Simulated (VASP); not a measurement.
Wanted: the native input for a VASP 6.6.1 run.

| Quantity | Value |
| --- | --- |
| Task | single point |
| Functional | PBEsol |
| Potentials or basis | VASP PAW PBE potentials, release 64 (Ag) |
| Cutoff | 520 eV |
| k mesh | 34 × 34 × 34 |
| Occupations | gaussian, width 0.1 eV |
| Spin | no spin polarisation |
| Dipole correction | no |
| Further INCAR settings | ALGO = Fast; EDIFF = 1e-06; NBANDS = 12 |

The structure of Ag lies in POSCAR:

```
Ag
1.0
    0.0000000000      2.0268203885      2.0268203885
    2.0268203885      0.0000000000      2.0268203885
    2.0268203885      2.0268203885      0.0000000000
Ag
1
Direct
    0.0000000000      0.0000000000      0.0000000000
```

The input as run:

INCAR

```
SYSTEM = Ag
  PREC = Accurate
  ENCUT = 520
  EDIFF = 1E-6
  ISMEAR = 0
  SIGMA = 0.1
  LREAL = .False.
  LASPH = .True.
  NELM = 100
  ALGO = Fast
  ISIF = 2
  LWAVE = .False.
  LCHARG = .True.
  GGA = PS
  LELF = .True.
  LVHAR = .True.
  NBANDS = 12
```

KPOINTS

```
Automatic mesh
0
Gamma
  34 34 34
  0 0 0
```

Potentials or basis: VASP PAW PBE potentials, release 64 (Ag).

The run is started by

```bash
$ cat potpaw_PBE.64/Ag/POTCAR > POTCAR
$ mpirun -np 1 vasp_std > vasp.out
```

Results of the run:

The pressure is -0.1 GPa and the band gap on the k mesh is zero (an odd number of electrons rules out a gap without spin polarisation).

Caveat: the PAW data sets were made with another functional, which shifts forces and pressure a little.

Wall time 80 s on 1 thread of Intel(R) Xeon(R) Platinum 8488C (Sapphire Rapids) (shared host), peak memory 0.31 GiB.
